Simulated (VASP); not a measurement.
Here is a VASP 6.6.1 calculation.

File INCAR:

```
SYSTEM = LiMgCl2
PREC     = Accurate       ! precision mode
ENCUT    = 520            ! plane-wave cutoff, eV
EDIFF    = 1E-6           ! SCF threshold, eV
ISMEAR   = 0              ! smearing method
SIGMA    = 0.2            ! smearing width, eV
LREAL    = .FALSE.        ! projectors in reciprocal space
LASPH    = .TRUE.         ! aspherical terms in the spheres
NELM     = 100            ! most SCF steps
ALGO     = Normal         ! electronic algorithm
ISIF     = 2              ! what is computed and relaxed
LWAVE    = .FALSE.        ! write WAVECAR
LCHARG   = .FALSE.        ! write CHGCAR
GGA      = PE             ! functional
NBANDS   = 29             ! bands
```

Contents of KPOINTS:

```
regular mesh
0
G
  6 4 2
  0 0 0
```

Contents of POSCAR:

```
LiMgCl2
1.0
   -0.0065541887     -0.0017136505      4.1987742527
    4.8328606157     -0.0077596176     -0.0096547781
   -0.0175178681      9.5699665650     -0.0043017206
Li Mg Cl
2 2 4
Direct
    0.4992344550      0.4982981144      0.2494828237
    0.4997790924      0.4976111973      0.7490529540
   -0.0047814066     -0.0006463984      0.0002975257
   -0.0026904680      0.0027596743      0.5001654716
    0.2640493159      0.0000378690      0.2511002158
    0.2641411787      0.0002962113      0.7494725112
    0.7378372891      0.4989677794      0.0004217176
    0.7424305435      0.5026755528      0.5000067802
```

Potentials or basis: VASP PAW PBE potentials, release 64 (Li_sv, Mg, Cl).

The run is started by

```bash
$ cat potpaw_PBE.64/Li_sv/POTCAR potpaw_PBE.64/Mg/POTCAR potpaw_PBE.64/Cl/POTCAR > POTCAR
$ mpirun -np 1 vasp_std > vasp.out
```

**Question.** Predict the largest force.

**Answer.** 0.010 eV/Å.

**Question.** Predict the band gap on the k mesh.

**Answer.** Zero (bands 19 and 20 overlap by 1.75 eV).

Forces in eV/Å, atoms in the order of the input:
```
Li   0.004  0.000  0.002
Li   0.006  0.008  0.001
Mg  -0.001 -0.003  0.000
Mg  -0.007  0.000 -0.004
Cl   0.000  0.002 -0.005
Cl  -0.001 -0.004 -0.005
Cl  -0.001 -0.002  0.006
Cl  -0.001 -0.001  0.005
```

The PBE single point behind this (8 atoms in its input) took 3.1 min of wall time on one MPI rank of AMD EPYC 7R43 (Zen 3). The host was shared with other jobs, which can slow a run.
